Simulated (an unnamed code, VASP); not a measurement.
## PbS: VASP beside the unnamed code

Contents of POSCAR:

```
PbS
1.0
    0.0000000000      2.9705683225      2.9705683225
    2.9705683225      0.0000000000      2.9705683225
    2.9705683225      2.9705683225      0.0000000000
Pb S
1 1
Direct
    0.0000000000      0.0000000000      0.0000000000
    0.5000000000      0.5000000000      0.5000000000
```

File INCAR.step1:

```
ALGO = Normal
EDIFF = 1E-5
ENCUT = 520
GGA = PE
ISIF = 2
ISMEAR = 0
LASPH = True
LREAL = False
LWAVE = True
NBANDS = 17
NELM = 80
PREC = Accurate
SIGMA = 0.01
```

INCAR.step2

```
AEXX = 0.15
ALGO = Normal
EDIFF = 1E-6
ENCUT = 520
GGA = PE
HFSCREEN = 0.5
ISIF = 2
ISMEAR = 0
ISTART = 1
LASPH = True
LCHARG = True
LELF = True
LHFCALC = True
LREAL = False
LVHAR = True
LWAVE = False
NBANDS = 17
NELM = 80
PREC = Accurate
PRECFOCK = Normal
SIGMA = 0.01
```

KPOINTS

```
k-points
0
Gamma
  4 4 4
```

Input for the unnamed code:

```yaml
crystal:
  lattice:
    - [0.0, 2.9705683225, 2.9705683225]
    - [2.9705683225, 0.0, 2.9705683225]
    - [2.9705683225, 2.9705683225, 0.0]
  atoms:
    - { symbol: Pb, position: [0.0, 0.0, 0.0] }
    - { symbol: S, position: [0.5, 0.5, 0.5] }
kpoints:
  mp_grid: { grid: [4, 4, 4] }
hamiltonian:
  xc: { exchange: pbe, correlation: pbe, exx: { coeff: 0.15, omega: 0.5 } }
scf:
  occupations: { method: fixed }
  n_extra_bands: 4
output:
  forces: true
  stress: true
  eigenvalues: true
```

Alike in both runs: task single point; functional PBE-based screened hybrid with a share of 0.15 of exact exchange and HFSCREEN = 0.5; k mesh 4 × 4 × 4; no spin polarisation.

```csv
,VASP,unnamed code
version,VASP 6.6.1,unnamed code
potentials or method,"VASP PAW PBE potentials, release 64 (Pb_d, S)",plane waves
plane-wave cutoff (eV),520,420
occupations,"gaussian, width 0.01 eV",fixed
valence electrons in the cell,20,20
```

|  | VASP | unnamed code | unnamed code less VASP |
| --- | --- | --- | --- |
| gap on the k mesh at the Fermi level (eV) | 0.47 | 0.46 | -0.007 |
| pressure (GPa) | 1.4 | 1.6 | +0.14 |

VASP's potentials were made for PBE, not for PBE-based screened hybrid. The unnamed code's warnings: stress exchange threshold loose, stress scf threshold loose.

The k mesh is coarse, so the values compare programs but aren't converged. Spin-orbit coupling is off throughout.

Cost of the runs:

|  | VASP | unnamed code |
| --- | --- | --- |
| wall time | not given | 5.4 s |
| run on | 1 core | 4 threads |
| processor | AMD EPYC 7R13 (Zen 3) | Arm Neoverse V2 |
| launch command | `mpirun -np 1 vasp_std > vasp.out` | `dft run input.yaml --threads 4 --pin off --max-ram 3686MiB --backend cpu --events-out ev --progress --plain --runs-dir out` |

Each time is that of a single run on a shared host, so it is rough. A time includes anything else that the run computed. The unnamed code was a development build.
